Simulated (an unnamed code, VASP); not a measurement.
One calculation of InSb, two programs

The input INCAR:

```
ALGO = Normal
EDIFF = 1E-6
EDIFFG = -0.005
ENCUT = 600
IBRION = 2
ISIF = 3
ISMEAR = 0
LASPH = T
LCHARG = F
LREAL = F
LWAVE = F
NELM = 100
NSW = 100
PREC = Accurate
SIGMA = 0.1
```

Contents of KPOINTS:

```
k-points
0
Gamma
  14 14 8
```

POSCAR

```
InSb
1.0
    3.0766560000      0.0000000000      0.0000000000
    0.0000000000      3.0766560000      0.0000000000
    0.0000000000      0.0000000000      6.2154700000
In Sb
1 1
Direct
    0.0000000000      0.0000000000      0.0000000000
    0.0000000000      0.0000000000      0.5000000000
```

Input for the unnamed code:

```yaml
crystal:
  lattice:
    - [3.076656, 0.0, 0.0]
    - [0.0, 3.076656, 0.0]
    - [0.0, 0.0, 6.21547]
  atoms:
    - { symbol: In, position: [0.0, 0.0, 0.0] }
    - { symbol: Sb, position: [0.0, 0.0, 0.5] }
basis:
  ecutwfc: 420
kpoints:
  mp_grid: { grid: [14, 14, 8] }
hamiltonian:
  xc: lda
  pseudopotentials: { kind: paw, paw: { folder: soft_1 } }
scf:
  occupations: { method: gaussian, width: 0.1 }
output:
  forces: true
  stress: true
  eigenvalues: true
  write_density: true
  write_potential: true
  elf: true
  volumetric_format: npy
relax:
  adjacent_minimum: "off"
  f_tol: 0.005
  max_steps: 80
  cell: { stress_tol: 0.05 }
```

Alike in both runs: task relaxation of cell and atoms; functional LDA; k mesh 14 × 14 × 8; occupations gaussian, width 0.1 eV; no spin polarisation.

```csv
,VASP,unnamed code
version,VASP 6.6.1,unnamed code
potentials or method,"VASP PAW LDA potentials, release 64 (In_d, Sb), cutoff 600 eV","scalar-relativistic, plane waves, PAW"
valence electrons in the cell,18,28
```

```csv
,VASP,unnamed code,unnamed code less VASP
"gap on the k mesh at the Fermi level, each at its own relaxed structure (eV)",none,none,-
relaxed volume (Å³/atom),27.38,27.30,-0.082
relaxed cell length with the largest relative difference (Å),3.012,3.008,-0.0036
```

LDA's correlation is that of Perdew and Zunger in VASP and of Perdew and Wang (1992) in the unnamed code. A gap of «none» marks a metal or a gap that the smearing closes. VASP's potentials hold 18 valence electrons a cell and the unnamed code's 28, so a difference there can come from the potentials and not from the codes.

Neither program's run includes spin-orbit coupling.

How long it took:

- unnamed code: 86 s of wall time on 1 thread of an Arm Neoverse V1, started by `dft run input.yaml --threads 1 --pin off --max-ram 2048MiB --backend cpu --events-out ev --progress --plain --runs-dir out`.

Each run was timed once on a host shared with other jobs, which can slow it. The unnamed code's time covers its whole relaxation, of 7 steps. The unnamed code was a development build.
